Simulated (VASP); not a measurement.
## Ni: single point with BLYP

The system is Ni.

```
CELL_PARAMETERS angstrom
0.00000 1.78658 1.78658
1.78658 0.00000 1.78658
1.78658 1.78658 0.00000
ATOMIC_POSITIONS crystal
Ni 0.00000 0.00000 0.00000
```

```json
{"Program": "VASP 6.6.1", "Task": "single point", "Functional": "BLYP", "Potentials or basis": "VASP PAW PBE potentials, release 64 (Ni)", "Cutoff": "520 eV", "k mesh": "25 × 25 × 25", "Occupations": "fermi-dirac, width 0.1 eV", "Spin": "no spin polarisation"}
```

The pressure is 0.3 GPa. The band gap on the k mesh is zero (bands 5 and 6 overlap by 0.92 eV).

Levels at points of the mesh, in eV from the Fermi level:
| k point | band 1 | band 2 | band 3 | band 4 | band 5 | band 6 | band 7 | band 8 | band 9 | band 10 |
| --- | --- | --- | --- | --- | --- | --- | --- | --- | --- | --- |
| (0.00, 0.00, 0.00) | -8.38 | -1.76 | -1.76 | -1.76 | -0.75 | -0.75 | 23.79 | 27.04 | 27.04 | 27.04 |

Wall time 56 s on 1 thread of Intel(R) Xeon(R) Platinum 8259CL CPU @ 2.50GHz (Skylake/Cascade Lake), with other jobs on the host, peak memory 0.17 GiB.

Caveat: the PAW data sets were made with another functional, which shifts forces and pressure a little; the run has no spin polarisation. Spin polarisation is off, so any magnetic state and its effect on volume and gap are missing.
